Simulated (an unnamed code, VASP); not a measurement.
Au in VASP and in the unnamed code

```
Au
1.0
     0.00000    2.10315    1.93490
     2.10315    0.00000    1.93490
     2.10315    2.10315    0.00000
Au
1
Direct
  0.00000 0.00000 0.00000
```

Alike in both runs: task single point; functional PBE; k mesh 22 × 22 × 22; occupations gaussian, width 0.15 eV; no spin polarisation.

|  | VASP | unnamed code |
| --- | --- | --- |
| version | VASP 6.6.1 | unnamed code |
| potentials or method | VASP PAW PBE potentials, release 64 (Au) | scalar-relativistic, plane waves, PAW |
| plane-wave cutoff (eV) | 520 | 420 |
| valence electrons in the cell | 11 | 19 |

The unnamed code gave:

| Quantity | Value |
| --- | --- |
| gap on the k mesh at the Fermi level (eV) | none |
| pressure (GPa) | 8.0 |
| traceless stress, the component that is largest in VASP (GPa) | 1.01 |

Q: What did VASP give for the same quantities?

A: gap on the k mesh at the Fermi level (eV): none; pressure (GPa): 7.7; traceless stress, the component that is largest in VASP (GPa): 1.02.

A gap of «none» marks a metal or a gap that the smearing closes. With one functional, cell and mesh, what is left measures potentials, basis and numerics. VASP's potentials hold 11 valence electrons a cell and the unnamed code's 19, so a difference there can come from the potentials and not from the codes.

Neither program's run includes spin-orbit coupling.

Cost of the runs:

|  | VASP | unnamed code |
| --- | --- | --- |
| wall time | not given | 10 s |
| run on | 1 core | 1 thread |
| processor | Intel Xeon 6975P-C (Granite Rapids) | Arm Neoverse V1 |
| launch command | `mpirun -np 1 vasp_std > vasp.out` | `dft run input.yaml --threads 1 --pin off --max-ram 2560MiB --backend cpu --events-out ev --progress --plain --runs-dir out` |

Each run was timed once on a shared host, so it is rough. A time includes anything else that the run computed. The unnamed code was a development build. These times show the scale of the cost.
